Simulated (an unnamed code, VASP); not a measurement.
## MgCdTe3: VASP beside the unnamed code

File INCAR:

```
PREC = Accurate
ENCUT = 600
EDIFF = 1E-6
ISMEAR = 0
SIGMA = 0.01
LREAL = F
LASPH = T
NELM = 100
ALGO = Normal
ISIF = 3
LWAVE = F
LCHARG = F
GGA = PE
IBRION = 2
NSW = 100
EDIFFG = -0.01
```

KPOINTS

```
regular mesh
0
Gamma
  6 6 6
```

POSCAR

```
MgCdTe3
1.0
    3.9611358596      2.2869628548      3.2432174264
   -3.9611358596      2.2869628548      3.2432174264
    0.0000000000     -4.5739257097      3.2432174264
Mg Cd Te
1 1 3
Direct
    0.5000000000      0.5000000000      0.5000000000
    0.0000000000      0.0000000000      0.0000000000
    0.1534272207      0.5000000000      0.8465727793
    0.8465727793      0.1534272207      0.5000000000
    0.5000000000      0.8465727793      0.1534272207
```

Input for the unnamed code:

```yaml
crystal:
  lattice:
    - [3.9611358596, 2.2869628548, 3.2432174264]
    - [-3.9611358596, 2.2869628548, 3.2432174264]
    - [0.0, -4.5739257097, 3.2432174264]
  atoms:
    - { symbol: Mg, position: [0.5, 0.5, 0.5] }
    - { symbol: Cd, position: [0.0, 0.0, 0.0] }
    - { symbol: Te, position: [0.1534272207, 0.5, 0.8465727793] }
    - { symbol: Te, position: [0.8465727793, 0.1534272207, 0.5] }
    - { symbol: Te, position: [0.5, 0.8465727793, 0.1534272207] }
basis:
  ecutwfc: 420
kpoints:
  mp_grid: { grid: [6, 6, 6] }
hamiltonian:
  xc: pbe
scf:
  occupations: { method: gaussian, width: 0.01 }
output:
  forces: true
  stress: true
  eigenvalues: true
relax:
  adjacent_minimum: "off"
  f_tol: 0.01
  max_steps: 80
  cell: { stress_tol: 0.05 }
```

Change from the starting cell: species swapped into the Ag3SI type (R32, No. 155).

Alike in both runs: task relaxation of cell and atoms; functional PBE; k mesh 6 × 6 × 6; occupations gaussian, width 0.01 eV; no spin polarisation.

```csv
,VASP,unnamed code
version,VASP 6.6.1,unnamed code
potentials or method,"VASP PAW PBE potentials, release 64 (Mg, Cd, Te)","scalar-relativistic, plane waves, PAW"
plane-wave cutoff (eV),600,420
valence electrons in the cell,32,78
```

|  | VASP | unnamed code | unnamed code less VASP |
| --- | --- | --- | --- |
| gap on the k mesh at the Fermi level, each at its own relaxed structure (eV) | none | none | - |
| relaxed volume (Å³/atom) | 35.39 | 35.35 | -0.040 |
| relaxed length of the cell vector where the two differ most in proportion (Å) | 5.614 | 5.612 | -0.0021 |

A gap of «none» marks a metal or a gap that the smearing closes. VASP's potentials hold 32 valence electrons a cell and the unnamed code's 78, so a difference there can come from the potentials and not from the codes.

Spin-orbit coupling is off throughout.

How long it took:

- unnamed code: 153 s of wall time on 1 thread of an Intel Xeon at 2.5 GHz (Skylake/Cascade Lake), started by `dft run input.yaml --threads 1 --pin off --max-ram 2560MiB --backend cpu --events-out ev --progress --plain --runs-dir out`.

Each run was timed once on a shared host, so it is rough. The unnamed code's time covers its whole relaxation, of 4 steps. The unnamed code was a development build. These times show the scale of the cost.
